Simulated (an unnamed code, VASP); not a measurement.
One calculation of Na, two programs

```
Na
1.0
    -2.13868    2.13868    2.11750
     2.13868   -2.13868    2.11750
     2.13868    2.13868   -2.11750
Na
1
Cartesian
  0.0000 0.0000 0.0000
```

Change from the starting cell: equal xx and yy strain of +1 %, crystal datasets.

Alike in both runs: task electric field gradients; functional PBE; k mesh 12 × 12 × 12; occupations fermi-dirac, width 0.05 eV; no spin polarisation.

|  | VASP | unnamed code |
| --- | --- | --- |
| version | VASP 6.6.1 | unnamed code |
| potentials or method | VASP PAW PBE potentials, release 64 (Na_pv), cutoff 520 eV | all-electron PAW with datasets made for the crystal, scalar-relativistic |

|  | VASP | unnamed code | unnamed code less VASP |
| --- | --- | --- | --- |
| pressure (GPa) | -0.3 | -0.3 | +0.01 |

The unnamed code ran all-electron here, and VASP with PAW potentials.

How long it took:

|  | VASP | unnamed code |
| --- | --- | --- |
| wall time | not given | 6.9 s |
| run on | 1 core | 1 thread |
| processor | Intel Xeon Platinum 8488C (Sapphire Rapids) | AMD EPYC 7B13 (Zen 3) |
| launch command | `mpirun -np 1 vasp_std > vasp.out` | `dft run input.yaml --threads 1 --pin off --max-ram 3072MiB --backend cpu --events-out ev --progress --plain --runs-dir out` |

Each run was timed once on a shared host, so it is rough. A time includes anything else that the run computed. The unnamed code was a development build. These times show the scale of the cost.
